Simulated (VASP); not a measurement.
# Zn2Cl (C2/m) in VASP: single point with PBE

Aim: the single point of Zn2Cl with PBE.

All numbers are computed with VASP 6.6.1; they aren't measurements. Logs are shortened: lines on timing, memory, paths and dates and some standing lists are left out, and cuts for length are marked.

## Step 1: The cell of the first run

Symmetry: C2/m, No. 12, monoclinic system. Conventional cell: a = 5.064 Å, b = 5.276 Å, c = 4.874 Å, α = 90.00°, β = 100.62°, γ = 90.00°. Within 3.3 Å of Zn (site symmetry -1) lie 4 Zn at 2.53 to 2.64 Å and 4 Cl at 2.85 to 3.23 Å. Cl (site symmetry 2/m) has 8 Zn at 2.85 to 3.23 Å and 4 Cl at 3.66 Å within 3.8 Å.

The cell was generated, and may not be a known phase.

## Step 2: Single point, PBE

Input file INCAR:

```
  PREC = Accurate
  ENCUT = 500
  EDIFF = 1E-6
  ISMEAR = 0
  SIGMA = 0.2
  LREAL = F
  LASPH = T
  NELM = 120
  ALGO = Normal
  ISIF = 2
  LWAVE = F
  LCHARG = T
  GGA = PE
  LELF = T
  LVHAR = T
  NBANDS = 22
  GGA_COMPAT = F
```

Input file KPOINTS:

```
Automatic mesh
0
Gamma
  6 6 4
```

Input file POSCAR:

```
Zn2Cl
1.0
    2.5297555407     -2.6379416732      0.1027116792
    2.5297555407      2.6379416732      0.1027116792
   -1.0921949186      0.0000000000      4.7501549820
Zn Cl
2 1
Direct
    0.0000000000      0.5000000000      0.5000000000
    0.5000000000      0.0000000000      0.5000000000
    0.5000000000      0.5000000000      0.0000000000
```

Potentials or basis: VASP PAW PBE potentials, release 64 (Zn, Cl).

Run with:

```sh
cat potpaw_PBE.64/Zn/POTCAR potpaw_PBE.64/Cl/POTCAR > POTCAR
mpirun -np 1 vasp_std > vasp.out
```

OUTCAR:

```text
PREC = Accurate
   ENCUT = 500
   EDIFF = 1E-6
   ISMEAR = 0
   LREAL = F
   LASPH = T
   NELM = 120
   ISIF = 2
   GGA = PE

 ion  position               nearest neighbor table
   1  0.000  0.500  0.500-   2 2.53   2 2.53   2 2.64   2 2.64   3 2.85   3 2.85
   2  0.500  0.000  0.500-   1 2.53   1 2.53   1 2.64   1 2.64   3 2.85   3 2.85
   3  0.500  0.500  0.000-   1 2.85   2 2.85   2 2.85   1 2.85

  LATTYP: Found a base centered monoclinic cell.
 ALAT       =     5.0636796047
 B/A-ratio  =     1.0419070238
 C/A-ratio  =     0.9625611291
 COS(beta)  =    -0.1843604557

  Lattice vectors:

 A1 = (   2.5297555407,  -2.6379416732,   0.1027116792)
 A2 = (   2.5297555407,   2.6379416732,   0.1027116792)
 A3 = (  -1.0921949186,   0.0000000000,   4.7501549820)

Analysis of symmetry for initial positions (statically):
=====================================================================
 Subroutine PRICEL returns:
 Original cell was already a primitive cell.

 Routine SETGRP: Setting up the symmetry group for a
 base centered monoclinic supercell.

 Subroutine GETGRP returns: Found  4 space group operations
 (whereof  4 operations were pure point group operations)
 out of a pool of  4 trial point group operations.

The static configuration has the point symmetry C_2h.

Analysis of symmetry for dynamics (positions and initial velocities):
=====================================================================
 Subroutine PRICEL returns:
 Original cell was already a primitive cell.

 Routine SETGRP: Setting up the symmetry group for a
 base centered monoclinic supercell.

 Subroutine GETGRP returns: Found  4 space group operations
 (whereof  4 operations were pure point group operations)
 out of a pool of  4 trial point group operations.

The dynamic configuration has the point symmetry C_2h.

 Subroutine INISYM returns: Found  4 space group operations
 (whereof  4 operations are pure point group operations),
 and found     1 'primitive' translations

----------------------------------------------------------------------------------------

                                     Primitive cell

  volume of cell :      63.9907

  direct lattice vectors                    reciprocal lattice vectors
     2.529755541 -2.637941673  0.102711679     0.195819500 -0.189541719  0.045024439
     2.529755541  2.637941673  0.102711679     0.195819500  0.189541719  0.045024439
    -1.092194919  0.000000000  4.750154982    -0.008468334  0.000000000  0.208572338

  length of vectors
     3.656357348  3.656357348  4.874101157     0.276221903  0.276221903  0.208744180

  position of ions in fractional coordinates (direct lattice)
     1.000000000  0.500000000  0.500000000
     0.500000000  1.000000000  0.500000000
     0.500000000  0.500000000  1.000000000

  ion indices of the primitive-cell ions
   primitive index   ion index
                 1           1
                 2           2
                 3           3

----------------------------------------------------------------------------------------

 KPOINTS: Automatic mesh

Automatic generation of k-mesh.
 Grid dimensions read from file:
 generate k-points for:    6    6    4

 Generating k-lattice:

  Cartesian coordinates                     Fractional coordinates (reciprocal lattice)
     0.032636583 -0.031590287  0.007504073     0.166666667 -0.000000000  0.000000000
     0.032636583  0.031590287  0.007504073    -0.000000000  0.166666667  0.000000000
    -0.002117084  0.000000000  0.052143084    -0.000000000 -0.000000000  0.250000000

  Length of vectors
     0.046036984  0.046036984  0.052186045

  Shift w.r.t. Gamma in fractional coordinates (k-lattice)
     0.000000000  0.000000000  0.000000000

 Subroutine IBZKPT returns following result:
 ===========================================

 Found     47 irreducible k-points:

 Following reciprocal coordinates:
            Coordinates               Weight
  0.000000  0.000000  0.000000      1.000000
  0.166667  0.000000 -0.000000      4.000000
  0.333333  0.000000 -0.000000      4.000000
  0.500000  0.000000 -0.000000      2.000000
  0.166667  0.166667  0.000000      2.000000
  0.333333  0.166667  0.000000      4.000000
[... 16 lines left out ...]
 -0.333333  0.166667  0.250000      4.000000
 -0.166667  0.166667  0.250000      4.000000
 [... further k-points ...]
   k-points           NKPTS =     47   k-points in BZ     NKDIM =     47   number of bands    NBANDS=     22
   number of dos      NEDOS =    301   number of ions     NIONS =      3
   total plane-waves  NPLWV =  28224
   dimension x,y,z NGX =    28 NGY =   28 NGZ =   36
   dimension x,y,z NGXF=    56 NGYF=   56 NGZF=   72
   ions per type =               2   1
   NGX,Y,Z   is equivalent  to a cutoff of  12.73, 12.73, 12.28 a.u.
   NGXF,Y,Z  is equivalent  to a cutoff of  25.46, 25.46, 24.56 a.u.
 SYSTEM =  unknown system
   PREC   = accura    normal or accurate (medium, high low for compatibility)
   ISTART =      0    job   : 0-new  1-cont  2-samecut
   ICHARG =      2    charge: 1-file 2-atom 10-const
   ISPIN  =      1    spin polarized calculation?
   LNONCOLLINEAR =      F non collinear calculations
   LSORBIT =      F    spin-orbit coupling
   LASPH  =      T    aspherical Exc in radial PAW
   ENCUT  =  500.0 eV  36.75 Ry    6.06 a.u.   6.67  6.67  8.89*2*pi/ulx,y,z
   NELM   =    120;   NELMIN=  2; NELMDL= -5     # of ELM steps
   EDIFF  = 0.1E-05   stopping-criterion for ELM
   LREAL  =      F    real-space projection
   EDIFFG = 0.1E-04   stopping-criterion for IOM
   NSW    =      0    number of steps for IOM
   IBRION =     -1    ionic relax: 0-MD 1-quasi-New 2-CG
   NFREE  =      0    steps in history (QN), initial steepest desc. (CG)
   ISIF   =      2    stress and relaxation
   ISYM   =      2    0-nonsym 1-usesym 2-fastsym
   POTIM  = 0.5000    time-step for ionic-motion
   TEBEG  =    0.0;   TEEND  =   0.0 temperature during run
   PSTRESS=    0.0 pullay stress
   NELECT =      31.0000    total number of electrons
   NUPDOWN=      -1.0000    fix difference up-down
   EMIN   =  10.00;   EMAX   =-10.00  energy-range for DOS
   EFERMI =   0.00;   METHOD = LEGACY
   ISMEAR =     0;   SIGMA  =   0.20  broadening in eV -4-tet -1-fermi 0-gaus
   EFERMI_NEDOS =   21; number of points for ismear=-14 and -15
   IALGO  =     38    algorithm
   IMIX   =      4    mixing-type and parameters
     AMIX     =   0.40;   BMIX     =  1.00
     AMIX_MAG =   1.60;   BMIX_MAG =  1.00
  volume/ion in A,a.u.               =      21.33       143.94
  Fermi-wavevector in a.u.,A,eV,Ry     =   1.285750  2.429714 22.492498  1.653152
  Thomas-Fermi vector in A             =   2.417865
   LORBIT       =      0    0 simple, 1 ext, 2 COOP (PROOUT), +10 PAW based schemes
   GGA     = PE    functional components
   LHFCALC =     F    Hartree Fock is set to
   AEXX    =    0.0000 exact exchange contribution
   IVDW    =     0    specifies the selected vdW correction
   LEPSILON=     F    determine dielectric tensor
   LRPA    =     F    only Hartree local field effects (RPA)
 non-spin polarized calculation
 Gauss-broadening in eV      SIGMA  =   0.20
  energy-cutoff  :      500.00
  volume of cell :       63.99
 maximum number of plane-waves:      1640
 NGX is ok and might be reduce to    28

 number of electron      30.9999991 magnetization

 Free energy of the ion-electron system (eV)
  ---------------------------------------------------
  ext. energy  EPLUGINS =         0.00000000
  ---------------------------------------------------
  free energy    TOTEN  =        -4.45782342 eV

  energy without entropy =       -4.43127267  energy(sigma->0) =       -4.44454805

 E-fermi :   1.3996     XC(G=0):  -9.4536

 val. band max:        1.3894239893   @ k =  -0.3333   0.1667   0.0000
 cond. band min:       1.4420927733   @ k =   0.5000   0.1667   0.5000
 fundamental gap:      0.0526687840
 Fermi energy:         1.3996001142

 k-point     1 :       0.0000    0.0000    0.0000
  band No.  band energies     occupation
      1     -13.6944      2.00000
      2      -6.3155      2.00000
      3      -6.1382      2.00000
      4      -6.0857      2.00000
      5      -5.6088      2.00000
      6      -5.5192      2.00000
[... 14 lines left out ...]
     21      10.2975      0.00000
     22      11.0965      0.00000

 k-point     2 :       0.1667    0.0000   -0.0000
  band No.  band energies     occupation
      1     -13.6345      2.00000
      2      -6.1820      2.00000
      3      -6.0395      2.00000
      4      -6.0004      2.00000
      5      -5.5934      2.00000
      6      -5.5090      2.00000
[... 14 lines left out ...]
     21      10.0650      0.00000
     22      11.1166      0.00000

 k-point     3 :       0.3333    0.0000   -0.0000
  band No.  band energies     occupation
      1     -13.5094      2.00000
      2      -5.9124      2.00000
      3      -5.7877      2.00000
      4      -5.7354      2.00000
      5      -5.5835      2.00000
      6      -5.4504      2.00000
[... 14 lines left out ...]
     21      10.4976      0.00000
     22      11.0228      0.00000

 k-point     4 :       0.5000    0.0000   -0.0000
  band No.  band energies     occupation
      1     -13.4441      2.00000
      2      -5.6045      2.00000
      3      -5.5793      2.00000
      4      -5.5574      2.00000
      5      -5.5564      2.00000
      6      -5.5434      2.00000
[... 14 lines left out ...]
     21       9.7152      0.00000
     22      10.7274      0.00000

 k-point     5 :       0.1667    0.1667    0.0000
  band No.  band energies     occupation
      1     -13.5740      2.00000
      2      -6.0829      2.00000
      3      -5.9171      2.00000
      4      -5.8888      2.00000
      5      -5.6030      2.00000
      6      -5.4752      2.00000
[... 417 lines left out ...]
 k-point    22 :       0.5000    0.1667    0.2500
  band No.  band energies     occupation
      1     -13.3698      2.00000
      2      -5.8249      2.00000
      3      -5.7436      2.00000
      4      -5.6520      2.00000
      5      -5.5564      2.00000
      6      -5.4668      2.00000
[... 14 lines left out ...]
     21      11.3071      0.00000
     22      11.7594      0.00000

 k-point    23 :      -0.3333    0.1667    0.2500
  band No.  band energies     occupation
      1     -13.4350      2.00000
      2      -6.1180      2.00000
      3      -5.7794      2.00000
      4      -5.6697      2.00000
      5      -5.5285      2.00000
      6      -5.4822      2.00000
[... 14 lines left out ...]
     21      10.5273      0.00000
     22      11.6801      0.00000

 k-point    24 :      -0.1667    0.1667    0.2500
  band No.  band energies     occupation
      1     -13.5416      2.00000
      2      -6.2861      2.00000
      3      -5.9710      2.00000
      4      -5.8388      2.00000
      5      -5.6700      2.00000
      6      -5.4613      2.00000
[... 14 lines left out ...]
     21      10.1834      0.00000
     22      10.7971      0.00000

 [... further k-points ...]

------------------------ aborting loop because EDIFF is reached ----------------------------------------

  FORCE on cell =-STRESS in cart. coord.  units (eV):
  Direction    XX          YY          ZZ          XY          YZ          ZX
  --------------------------------------------------------------------------------------
  -------------------------------------------------------------------------------------
  Total        0.1045885     -0.0161299     -0.0699453      0.0000000      0.0000000      0.0874049
  in kB        2.6186503     -0.4038548     -1.7512649      0.0000000      0.0000000      2.1884128
  external PRESSURE =       0.1545102 kB  Pullay stress =       0.0000000 kB

 VOLUME and BASIS-vectors are now :
 -----------------------------------------------------------------------------
  energy-cutoff  :      500.00
  volume of cell :       63.99
      direct lattice vectors                 reciprocal lattice vectors
     2.529755541 -2.637941673  0.102711679     0.195819500 -0.189541719  0.045024439
     2.529755541  2.637941673  0.102711679     0.195819500  0.189541719  0.045024439
    -1.092194919  0.000000000  4.750154982    -0.008468334  0.000000000  0.208572338

 POSITION                                       TOTAL-FORCE (eV/Angst)
 -----------------------------------------------------------------------------------
      0.71878      1.31897      2.42643        -0.000000      0.000000      0.000000
      0.71878     -1.31897      2.42643         0.000000     -0.000000     -0.000000
      2.52976      0.00000      0.10271        -0.000000      0.000000      0.000000
 -----------------------------------------------------------------------------------
    total drift:                               -0.000000      0.000000      0.000000

  FREE ENERGIE OF THE ION-ELECTRON SYSTEM (eV)
  ---------------------------------------------------
  free  energy   TOTEN  =        -4.4578234249 eV

  energy  without entropy=       -4.4312726731  energy(sigma->0) =       -4.44454805
```

Run time: 36 s. Hardware: 1 thread of Intel Xeon 8481C, shared host; peak memory 0.2 GiB.

Results:

```
Free energy            : -4.4578 eV
Pressure               : 0.0 GPa
Band gap on the k mesh : zero (an odd number of electrons rules out a gap without spin polarisation)
```

Stress tensor (GPa, compression positive):
```
 0.26  0.00  0.22
 0.00 -0.04  0.00
 0.22  0.00 -0.18
```

The gap in the log of VASP goes by the Fermi energy; the results here count the filled bands.